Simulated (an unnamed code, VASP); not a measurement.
# TiB2: VASP beside the unnamed code

```
Ti B
1.0
     3.02920    0.00000    0.00000
    -1.51460    2.62336    0.00000
     0.00000    0.00000    3.22840
Ti B
1 2
Cartesian
  0.0000 0.0000 0.0000
  1.5146 0.8745 1.6142
  0.0000 1.7489 1.6142
```

Alike in both runs: functional LDA; k mesh 10 × 10 × 8; occupations fermi-dirac, width 0.05 eV; no spin polarisation; Hubbard terms Ti d U = 3.0 eV.

|  | VASP | unnamed code |
| --- | --- | --- |
| version | VASP 6.6.1 | unnamed code |
| potentials or method | VASP PAW LDA potentials, release 64 (Ti_sv, B_h) | unnamed-code PAW |
| plane-wave cutoff (eV) | 1230 | 420 |
| valence electrons in the cell | 18 | 18 |
| task | single point | projected density of states |

|  | VASP | unnamed code | unnamed code less VASP |
| --- | --- | --- | --- |
| gap on the k mesh at the Fermi level (eV) | none | none | - |
| pressure (GPa) | -4.7 | -8.6 | -3.91 |
| traceless stress, the component that is largest in VASP (GPa) | 1.23 | 1.05 | -0.180 |

LDA's correlation is that of Perdew and Zunger in VASP and of Perdew and Wang (1992) in the unnamed code. The programs project onto different local orbitals, so the same U acts differently, and such runs can settle in different states. A gap of «none» marks a metal or a gap that the smearing closes.

Run times:

|  | VASP | unnamed code |
| --- | --- | --- |
| wall time | not given | 4.1 s |
| run on | 1 core | 2 threads |
| processor | AMD EPYC 9R45 (Zen 5) | Arm Neoverse V1 |
| launch command | `mpirun -np 1 vasp_std > vasp.out` | `dft run input.yaml --threads 2 --pin off --max-ram 5632MiB --backend cpu --events-out ev --progress --plain --runs-dir out` |

Each run was timed once on a shared host, so it is rough. A time includes anything else that the run computed. The unnamed code was a development build.
